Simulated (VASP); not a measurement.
# TiTe2 in VASP: settings compared

The runs below take TiTe2 through single point, relaxation of cell and atoms, with PBEsol, PBE, LDA, r2SCAN.

Everything below comes from runs of VASP 6.6.1. Logs are shortened: lines on timing, memory, paths and dates and some standing lists are left out, and cuts for length are marked.

## (1) The cell of the first run

The cell holds a slab with vacuum, 3 atoms: a = 3.665 Å, b = 3.665 Å, c = 31.035 Å, α = 90.00°, β = 90.00°, γ = 120.00°.

## (2) Single point, PBEsol

INCAR

```
SYSTEM = TiTe2
PREC     = Accurate       ! precision mode
ENCUT    = 520            ! plane-wave cutoff, eV
EDIFF    = 1E-7           ! SCF threshold, eV
ISMEAR   = -1             ! smearing method
SIGMA    = 0.02           ! smearing width, eV
LREAL    = .False.        ! projectors in reciprocal space
LASPH    = .True.         ! aspherical terms in the spheres
NELM     = 100            ! most SCF steps
ALGO     = Normal         ! electronic algorithm
ISIF     = 2              ! what is computed and relaxed
LWAVE    = .False.        ! write WAVECAR
LCHARG   = .False.        ! write CHGCAR
LDIPOL   = .True.       
IDIPOL   = 3            
DIPOL    = 0.5 0.5 0.290
GGA      = PS             ! functional
NBANDS   = 19             ! bands
```

KPOINTS

```
Automatic mesh
0
Gamma
  12 12 1
  0 0 0
```

POSCAR

```
TiTe2
1.0
    3.6645558331      0.0000000000      0.0000000000
   -1.8322779165      3.1735984451      0.0000000000
    0.0000000000      0.0000000000     31.0348229728
Ti Te
1 2
Direct
    0.0000000000      0.0000000000      0.2899968209
    0.3333333333      0.6666666667      0.3463109687
    0.6666666667      0.3333333333      0.2336826732
```

Potentials or basis: VASP PAW PBE potentials, release 64 (Ti_sv, Te).

Started as:

```console
$ cat potpaw_PBE.64/Ti_sv/POTCAR potpaw_PBE.64/Te/POTCAR > POTCAR
$ mpirun -np 1 vasp_std > vasp.out
```

OUTCAR:

```text
SYSTEM = TiTe2
   PREC = Accurate
   ENCUT = 520
   EDIFF = 1E-7
   ISMEAR = -1
   LREAL = .False.
   LASPH = .True.
   NELM = 100
   ISIF = 2
   GGA = PS

 ion  position               nearest neighbor table
   1  0.000  0.000  0.290-   3 2.74   3 2.74   3 2.74   2 2.74   2 2.74   2 2.74
   2  0.333  0.667  0.346-   1 2.74   1 2.74   1 2.74
   3  0.667  0.333  0.234-   1 2.74   1 2.74   1 2.74

  LATTYP: Found a hexagonal cell.
 ALAT       =     3.6645558331
 C/A-ratio  =     8.4689180316

  Lattice vectors:

 A1 = (   3.6645558331,   0.0000000000,   0.0000000000)
 A2 = (  -1.8322779165,   3.1735984451,   0.0000000000)
 A3 = (   0.0000000000,   0.0000000000,  31.0348229728)

Analysis of symmetry for initial positions (statically):
=====================================================================
 Subroutine PRICEL returns:
 Original cell was already a primitive cell.

 Routine SETGRP: Setting up the symmetry group for a
 hexagonal supercell.

 Subroutine GETGRP returns: Found 12 space group operations
 (whereof  6 operations were pure point group operations)
 out of a pool of 24 trial point group operations.

The static configuration has the point symmetry C_3v.
 The point group associated with its full space group is D_3d.

Analysis of symmetry for dynamics (positions and initial velocities):
=====================================================================
 Subroutine PRICEL returns:
 Original cell was already a primitive cell.

 Routine SETGRP: Setting up the symmetry group for a
 hexagonal supercell.

 Subroutine GETGRP returns: Found 12 space group operations
 (whereof  6 operations were pure point group operations)
 out of a pool of 24 trial point group operations.

The dynamic configuration has the point symmetry C_3v.
 The point group associated with its full space group is D_3d.

 Subroutine INISYM returns: Found 12 space group operations
 (whereof  6 operations are pure point group operations),
 and found     1 'primitive' translations

----------------------------------------------------------------------------------------

                                     Primitive cell

  volume of cell :     360.9297

  direct lattice vectors                    reciprocal lattice vectors
     3.664555833  0.000000000  0.000000000     0.272884367  0.157549863  0.000000000
    -1.832277917  3.173598445  0.000000000     0.000000000  0.315099726  0.000000000
     0.000000000  0.000000000 31.034822973     0.000000000  0.000000000  0.032221869

  length of vectors
     3.664555833  3.664555833 31.034822973     0.315099726  0.315099726  0.032221869

  position of ions in fractional coordinates (direct lattice)
     0.000000000  0.000000000  0.289996821
     0.333333333  0.666666667  0.346310969
     0.666666667  0.333333333  0.233682673

  ion indices of the primitive-cell ions
   primitive index   ion index
                 1           1
                 2           2
                 3           3

----------------------------------------------------------------------------------------

 KPOINTS: Automatic mesh

Automatic generation of k-mesh.
 Grid dimensions read from file:
 generate k-points for:   12   12    1

 Generating k-lattice:

  Cartesian coordinates                     Fractional coordinates (reciprocal lattice)
     0.022740364  0.013129155  0.000000000     0.083333333  0.000000000  0.000000000
     0.000000000  0.026258310  0.000000000     0.000000000  0.083333333  0.000000000
     0.000000000  0.000000000  0.032221869     0.000000000  0.000000000  1.000000000

  Length of vectors
     0.026258310  0.026258310  0.032221869

  Shift w.r.t. Gamma in fractional coordinates (k-lattice)
     0.000000000  0.000000000  0.000000000

 Subroutine IBZKPT returns following result:
 ===========================================

 Found     19 irreducible k-points:

 Following reciprocal coordinates:
            Coordinates               Weight
  0.000000  0.000000  0.000000      1.000000
  0.083333  0.000000  0.000000      6.000000
  0.166667  0.000000  0.000000      6.000000
  0.250000  0.000000  0.000000      6.000000
  0.333333 -0.000000  0.000000      6.000000
  0.416667  0.000000  0.000000      6.000000
[... 11 lines left out ...]
  0.333333  0.250000  0.000000     12.000000
  0.333333  0.333333  0.000000      2.000000
   k-points           NKPTS =     19   k-points in BZ     NKDIM =     19   number of bands    NBANDS=     19
   number of dos      NEDOS =    301   number of ions     NIONS =      3
   total plane-waves  NPLWV = 188160
   dimension x,y,z NGX =    28 NGY =   28 NGZ =  240
   dimension x,y,z NGXF=    56 NGYF=   56 NGZF=  480
   ions per type =               1   2
   NGX,Y,Z   is equivalent  to a cutoff of  12.70, 12.70, 12.86 a.u.
   NGXF,Y,Z  is equivalent  to a cutoff of  25.40, 25.40, 25.71 a.u.
 SYSTEM =  TiTe2
   PREC   = accura    normal or accurate (medium, high low for compatibility)
   ISTART =      0    job   : 0-new  1-cont  2-samecut
   ICHARG =      2    charge: 1-file 2-atom 10-const
   ISPIN  =      1    spin polarized calculation?
   LNONCOLLINEAR =      F non collinear calculations
   LSORBIT =      F    spin-orbit coupling
   LASPH  =      T    aspherical Exc in radial PAW
   ENCUT  =  520.0 eV  38.22 Ry    6.18 a.u.   6.81  6.81 57.70*2*pi/ulx,y,z
   NELM   =    100;   NELMIN=  2; NELMDL= -5     # of ELM steps
   EDIFF  = 0.1E-06   stopping-criterion for ELM
   LREAL  =      F    real-space projection
   EDIFFG = 0.1E-05   stopping-criterion for IOM
   NSW    =      0    number of steps for IOM
   IBRION =     -1    ionic relax: 0-MD 1-quasi-New 2-CG
   NFREE  =      0    steps in history (QN), initial steepest desc. (CG)
   ISIF   =      2    stress and relaxation
   ISYM   =      2    0-nonsym 1-usesym 2-fastsym
   POTIM  = 0.5000    time-step for ionic-motion
   TEBEG  =    0.0;   TEEND  =   0.0 temperature during run
   PSTRESS=    0.0 pullay stress
   NELECT =      24.0000    total number of electrons
   NUPDOWN=      -1.0000    fix difference up-down
   EMIN   =  10.00;   EMAX   =-10.00  energy-range for DOS
   EFERMI =   0.00;   METHOD = LEGACY
   ISMEAR =    -1;   SIGMA  =   0.02  broadening in eV -4-tet -1-fermi 0-gaus
   EFERMI_NEDOS =   21; number of points for ismear=-14 and -15
   IALGO  =     38    algorithm
   IMIX   =      4    mixing-type and parameters
     AMIX     =   0.40;   BMIX     =  1.00
     AMIX_MAG =   1.60;   BMIX_MAG =  1.00
  volume/ion in A,a.u.               =     120.31       811.89
  Fermi-wavevector in a.u.,A,eV,Ry     =   0.663241  1.253343  5.985039  0.439888
  Thomas-Fermi vector in A             =   1.736559
   LORBIT       =      0    0 simple, 1 ext, 2 COOP (PROOUT), +10 PAW based schemes
   GGA     = PS    functional components
   LHFCALC =     F    Hartree Fock is set to
   AEXX    =    0.0000 exact exchange contribution
   IVDW    =     0    specifies the selected vdW correction
   LEPSILON=     F    determine dielectric tensor
   LRPA    =     F    only Hartree local field effects (RPA)
 non-spin polarized calculation
  energy-cutoff  :      520.00
  volume of cell :      360.93
 maximum number of plane-waves:      9760
 NGX is ok and might be reduce to    28
   NGX = 13   NGY = 13   NGZ =115

 dipolmoment           0.000000      0.000000     -0.000004 electrons x Angstroem

 number of electron      24.0000003 magnetization

 dipolmoment           0.000000      0.000000      0.000000 electrons x Angstroem

 Free energy of the ion-electron system (eV)
  ---------------------------------------------------
  ext. energy  EPLUGINS =         0.00000000
  ---------------------------------------------------
  free energy    TOTEN  =       -17.38688722 eV

  energy without entropy =      -17.38547062  energy(sigma->0) =      -17.38617892

 E-fermi :  -2.3150     XC(G=0):  -2.5347

 val. band max:       -2.3476209891   @ k =   0.3333  -0.0000   0.0000
 cond. band min:      -2.2546019953   @ k =   0.0833   0.0000   0.0000
 fundamental gap:      0.0930189939
 Fermi energy:        -2.3150101970

 k-point     1 :       0.0000    0.0000    0.0000
  band No.  band energies     occupation
      1     -59.3947      2.00000
      2     -35.7466      2.00000
      3     -35.7466      2.00000
      4     -35.7374      2.00000
      5     -14.5675      2.00000
      6     -13.7259      2.00000
[... 11 lines left out ...]
     18       1.9418      0.00000
     19       2.2475      0.00000

 k-point     2 :       0.0833    0.0000    0.0000
  band No.  band energies     occupation
      1     -59.3943      2.00000
      2     -35.7506      2.00000
      3     -35.7476      2.00000
      4     -35.7364      2.00000
      5     -14.4829      2.00000
      6     -13.6679      2.00000
[... 11 lines left out ...]
     18       2.0823      0.00000
     19       2.3542      0.00000

 k-point     3 :       0.1667    0.0000    0.0000
  band No.  band energies     occupation
      1     -59.3935      2.00000
      2     -35.7615      2.00000
      3     -35.7500      2.00000
      4     -35.7339      2.00000
      5     -14.2369      2.00000
      6     -13.5013      2.00000
[... 11 lines left out ...]
     18       2.4031      0.00000
     19       2.6602      0.00000

 k-point     4 :       0.2500    0.0000    0.0000
  band No.  band energies     occupation
      1     -59.3923      2.00000
      2     -35.7763      2.00000
      3     -35.7535      2.00000
      4     -35.7304      2.00000
      5     -13.8557      2.00000
      6     -13.2513      2.00000
[... 297 lines left out ...]
     18       3.2615      0.00000
     19       3.3106      0.00000

 k-point    18 :       0.3333    0.2500    0.0000
  band No.  band energies     occupation
      1     -59.3895      2.00000
      2     -35.7949      2.00000
      3     -35.7778      2.00000
      4     -35.7222      2.00000
      5     -12.5962      2.00000
      6     -12.5421      2.00000
[... 11 lines left out ...]
     18       2.9000      0.00000
     19       3.5575      0.00000

 k-point    19 :       0.3333    0.3333    0.0000
  band No.  band energies     occupation
      1     -59.3894      2.00000
      2     -35.7875      2.00000
      3     -35.7875      2.00000
      4     -35.7217      2.00000
      5     -12.5015      2.00000
      6     -12.5015      2.00000
[... 11 lines left out ...]
     18       2.7733      0.00000
     19       3.9866      0.00000

------------------------ aborting loop because EDIFF is reached ----------------------------------------

 vacuum level on the upper side and lower side of the slab       (xc-potential included)        -0.010        -0.009

  FORCE on cell =-STRESS in cart. coord.  units (eV):
  Direction    XX          YY          ZZ          XY          YZ          ZX
  --------------------------------------------------------------------------------------
  -------------------------------------------------------------------------------------
  Total        0.0062119      0.0062119      0.0625587      0.0000000      0.0000000     -0.0000000
  in kB        0.0275749      0.0275749      0.2776997      0.0000000      0.0000000     -0.0000000
  external PRESSURE =       0.1109498 kB  Pullay stress =       0.0000000 kB

 VOLUME and BASIS-vectors are now :
 -----------------------------------------------------------------------------
  energy-cutoff  :      520.00
  volume of cell :      360.93
      direct lattice vectors                 reciprocal lattice vectors
     3.664555833  0.000000000  0.000000000     0.272884367  0.157549863  0.000000000
    -1.832277917  3.173598445  0.000000000     0.000000000  0.315099726  0.000000000
     0.000000000  0.000000000 31.034822973     0.000000000  0.000000000  0.032221869

 POSITION                                       TOTAL-FORCE (eV/Angst)
 -----------------------------------------------------------------------------------
      0.00000      0.00000      9.00000         0.000000      0.000000      0.000000
     -0.00000      2.11573     10.74770        -0.000000      0.000000      0.020825
      1.83228      1.05787      7.25230         0.000000      0.000000     -0.020825
 -----------------------------------------------------------------------------------
    total drift:                                0.000000      0.000000      0.000037

  FREE ENERGIE OF THE ION-ELECTRON SYSTEM (eV)
  ---------------------------------------------------
  free  energy   TOTEN  =       -17.3868872175 eV

  energy  without entropy=      -17.3854706210  energy(sigma->0) =      -17.38617892

 vacuum level on the upper side and lower side of the slab         2.541         2.541
```

Wall time 2.4 min (1 thread of Intel Xeon 6975P-C (Granite Rapids), shared host); peak memory 0.53 GiB.

What came out:

- Free energy: -17.3869 eV
- Largest force: 0.021 eV/Å
- Band gap on the k mesh: zero (bands 12 and 13 overlap by 0.70 eV)

Forces on the atoms (eV/Å):
```
Ti   0.000  0.000  0.000
Te   0.000  0.000  0.021
Te   0.000  0.000 -0.021
```

Levels at points of the mesh, in eV from the Fermi level:
```csv
k point,band 10,band 11,band 12,band 13,band 14,band 15
"(0.00, 0.00, 0.00)",-1.34,0.46,0.52,0.52,1.45,1.45
"(0.50, 0.00, 0.00)",-1.80,-1.70,-0.50,-0.17,1.39,1.73
```

Caveat: the PAW data sets were made with another functional, which shifts forces and pressure a little; spin-orbit coupling is left out, which moves the levels of the heavy elements.

## (3) Single point, PBE

This run uses another cell than the first one.

INCAR

```
PREC     = Accurate       # precision mode
ENCUT    = 520            # plane-wave cutoff, eV
EDIFF    = 1E-7           # SCF threshold, eV
ISMEAR   = -1             # smearing method
SIGMA    = 0.02           # smearing width, eV
LREAL    = F              # projectors in reciprocal space
LASPH    = T              # aspherical terms in the spheres
NELM     = 60             # most SCF steps
ALGO     = Normal         # electronic algorithm
ISIF     = 2              # what is computed and relaxed
LWAVE    = F              # write WAVECAR
LCHARG   = F              # write CHGCAR
LDIPOL   = T            
IDIPOL   = 3            
DIPOL    = 0.5 0.5 0.290
GGA      = PE             # functional
NBANDS   = 19             # bands
```

KPOINTS

```
Automatic mesh
0
Gamma
  12 12 1
```

POSCAR

```
TiTe2
1.0
    3.7880850563      0.0000000000      0.0000000000
   -1.8940425281      3.2805778905      0.0000000000
    0.0000000000      0.0000000000     31.0348229728
Ti Te
1 2
Direct
    0.0000000000      0.0000000000      0.2899968209
    0.3333333333      0.6666666667      0.3450340296
    0.6666666667      0.3333333333      0.2349596123
```

Potentials or basis: VASP PAW PBE potentials, release 64 (Ti_sv, Te).

Started as:

```console
$ cat potpaw_PBE.64/Ti_sv/POTCAR potpaw_PBE.64/Te/POTCAR > POTCAR
$ mpirun -np 1 vasp_std > vasp.out
```

It took 2.6 min on 1 thread of Intel Xeon 6975P-C (Granite Rapids), shared host; peak memory 0.53 GiB.

It converged, with:

```
Free energy            : -16.1814 eV
Largest force          : 0.167 eV/Å
Band gap on the k mesh : zero (bands 12 and 13 overlap by 0.46 eV)
```

Forces in eV/Å, atoms in the order of the input:
```
Ti   0.000  0.000  0.000
Te   0.000  0.000  0.167
Te   0.000  0.000 -0.167
```

Levels at points of the mesh, in eV from the Fermi level:
| k point | band 8 | band 9 | band 10 | band 11 | band 12 | band 13 | band 14 | band 15 | band 16 | band 17 |
| --- | --- | --- | --- | --- | --- | --- | --- | --- | --- | --- |
| (0.00, 0.00, 0.00) | -1.57 | -1.57 | -1.26 | 0.40 | 0.40 | 0.58 | 1.07 | 1.07 | 3.38 | 3.38 |
| (0.50, 0.00, 0.00) | -3.88 | -2.22 | -1.78 | -1.69 | -0.72 | -0.06 | 1.14 | 1.45 | 3.01 | 3.05 |

Caveat: spin-orbit coupling is left out, which moves the levels of the heavy elements.

(Part 1 of 2 ends here.)

The gap in the log of VASP goes by the Fermi energy; the results here count the filled bands.